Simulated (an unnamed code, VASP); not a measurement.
ZnO: VASP beside the unnamed code

Contents of INCAR:

```
  PREC = Accurate
  ENCUT = 520
  EDIFF = 1E-7
  ISMEAR = 0
  SIGMA = 0.01
  LREAL = False
  LASPH = True
  NELM = 60
  ALGO = Normal
  ISIF = 2
  LWAVE = False
  LCHARG = True
  LELF = True
  LVHAR = True
  NBANDS = 26
```

File KPOINTS:

```
Automatic mesh
0
Gamma
  9 9 6
```

File POSCAR:

```
ZnO
1.0
    3.1873357838      0.0000000000      0.0000000000
   -1.5936678919      2.7603137592      0.0000000000
    0.0000000000      0.0000000000      5.1528329312
Zn O
2 2
Direct
    0.3333333333      0.6666666667     -0.0438029192
    0.6666666667      0.3333333333      0.4561970808
    0.3333333333      0.6666666667      0.4258029192
    0.6666666667      0.3333333333      0.9258029192
```

Input for the unnamed code:

```yaml
crystal:
  lattice:
    - [3.1873357838, 0.0, 0.0]
    - [-1.5936678919, 2.7603137592, 0.0]
    - [0.0, 0.0, 5.1528329312]
  atoms:
    - { symbol: Zn, position: [0.3333333333, 0.6666666667, -0.0438029192] }
    - { symbol: Zn, position: [0.6666666667, 0.3333333333, 0.4561970808] }
    - { symbol: O, position: [0.3333333333, 0.6666666667, 0.4258029192] }
    - { symbol: O, position: [0.6666666667, 0.3333333333, 0.9258029192] }
basis:
  ecutwfc: 420
  xc_grid: 2
kpoints:
  mp_grid: { grid: [9, 9, 6] }
hamiltonian:
  xc: lda
  pseudopotentials: { kind: paw, paw: { folder: soft_1 } }
scf:
  occupations: { method: fixed }
output:
  forces: true
  stress: true
  eigenvalues: true
  polarization: {}
```

Change from the starting cell: polar distortion scaled by 0.25.

Alike in both runs: task single point; functional LDA; k mesh 9 × 9 × 6; no spin polarisation.

|  | VASP | unnamed code |
| --- | --- | --- |
| version | VASP 6.6.1 | unnamed code |
| potentials or method | VASP PAW LDA potentials, release 64 (Zn, O), cutoff 520 eV | scalar-relativistic, plane waves, PAW |
| occupations | gaussian, width 0.01 eV | fixed |
| valence electrons in the cell | 36 | 36 |

VASP gave:

- gap on the k mesh at the Fermi level (eV): 0.93
- least direct gap on the mesh (eV): 0.93
- pressure (GPa): 8.9
- traceless stress, the component that is largest in VASP (GPa): -14.32
- rms of the force components (eV/Å): 0.251

Task: What did the unnamed code give for the same quantities?

Result: gap on the k mesh at the Fermi level (eV): 0.90; least direct gap on the mesh (eV): 0.90; pressure (GPa): 7.3; traceless stress, the component that is largest in VASP (GPa): -13.02; rms of the force components (eV/Å): 0.239.

LDA's correlation is that of Perdew and Zunger in VASP and of Perdew and Wang (1992) in the unnamed code. Atom by atom the forces differ by 0.012 eV/Å (rms over components).

Cost of the runs:

|  | VASP | unnamed code |
| --- | --- | --- |
| wall time | not given | 2.3 s |
| run on | 1 core | 4 threads |
| processor | AMD EPYC 7R13 | Intel Xeon 6975P-C (Granite Rapids) |
| launch command | `mpirun -np 1 vasp_std > vasp.out` | `dft run input.yaml --threads 4 --pin off --max-ram 10240MiB --backend cpu --events-out ev --progress --plain --runs-dir out` |

Each time is that of a single run on a shared host, so it is rough. A run may also have computed things that aren't shown. The unnamed code was a development build.
